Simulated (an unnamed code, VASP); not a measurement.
**TiC in VASP and in the unnamed code**

The input INCAR:

```
SYSTEM = TiC
ALGO = Normal
EDIFF = 1E-7
ENCUT = 520
GGA = PS
ISIF = 2
ISMEAR = 0
LASPH = .True.
LCHARG = .True.
LELF = .True.
LREAL = .False.
LVHAR = .True.
LWAVE = .False.
NBANDS = 24
NELM = 80
PREC = Accurate
SIGMA = 0.1
```

The input KPOINTS:

```
k-points
0
Gamma
  18 18 12
  0 0 0
```

Contents of POSCAR:

```
TiC
1.0
    2.0178854642      2.0178854642      0.0000000000
   -2.0178854642      2.0178854642      0.0000000000
    0.0000000000      0.0000000000      4.0357709284
Ti C
2 2
Direct
    0.0000000000      0.0000000000      0.0000000000
    0.5000000000      0.5000000000      0.5000000000
    0.5000000000      0.5000000000      0.0000000000
    0.0000000000      0.0000000000      0.5000000000
```

Input for the unnamed code:

```yaml
crystal:
  lattice:
    - [2.0178854642, 2.0178854642, 0.0]
    - [-2.0178854642, 2.0178854642, 0.0]
    - [0.0, 0.0, 4.0357709284]
  atoms:
    - { symbol: Ti, position: [0.0, 0.0, 0.0] }
    - { symbol: Ti, position: [0.5, 0.5, 0.5] }
    - { symbol: C, position: [0.5, 0.5, 0.0] }
    - { symbol: C, position: [0.0, 0.0, 0.5] }
basis:
  ecutwfc: 420
kpoints:
  mp_grid: { grid: [18, 18, 12] }
hamiltonian:
  xc: pbesol
scf:
  occupations: { method: gaussian, width: 0.1 }
output:
  forces: true
  stress: true
  eigenvalues: true
```

Change from the starting cell: equal strain along all axes, cell held, atoms relaxed: -6.0 %.

Alike in both runs: task single point; functional PBEsol; k mesh 18 × 18 × 12; occupations gaussian, width 0.1 eV; no spin polarisation.

|  | VASP | unnamed code |
| --- | --- | --- |
| version | VASP 6.6.1 | unnamed code |
| potentials or method | VASP PAW PBE potentials, release 64 (Ti_sv, C) | scalar-relativistic, plane waves, PAW |
| plane-wave cutoff (eV) | 520 | 420 |
| valence electrons in the cell | 32 | 32 |

|  | VASP | unnamed code | unnamed code less VASP |
| --- | --- | --- | --- |
| gap on the k mesh at the Fermi level (eV) | none | none | - |
| pressure (GPa) | 71.5 | 71.5 | +0.04 |

VASP's potentials were made for PBE, not for PBEsol. A gap of «none» marks a metal or a gap that the smearing closes. Both programs put the cell under a high pressure, so it lies far from rest at this level. The functional is the same, so the differences come from potentials, cutoffs and numerics.

Noted on VASP's run: the cell as given lies far from equilibrium.

Run times:

|  | VASP | unnamed code |
| --- | --- | --- |
| wall time | not given | 15 s |
| run on | 1 core | 1 thread |
| processor | Intel Xeon Platinum 8259CL (Skylake/Cascade Lake) | Intel Xeon Platinum 8259CL (Skylake/Cascade Lake) |
| launch command | `mpirun -np 1 vasp_std > vasp.out` | `dft run input.yaml --threads 1 --pin off --max-ram 2560MiB --backend cpu --events-out ev --progress --plain --runs-dir out` |

Each time is that of a single run on a shared host, so it is rough. A time includes anything else that the run computed. The unnamed code was a development build. These times show the scale of the cost.
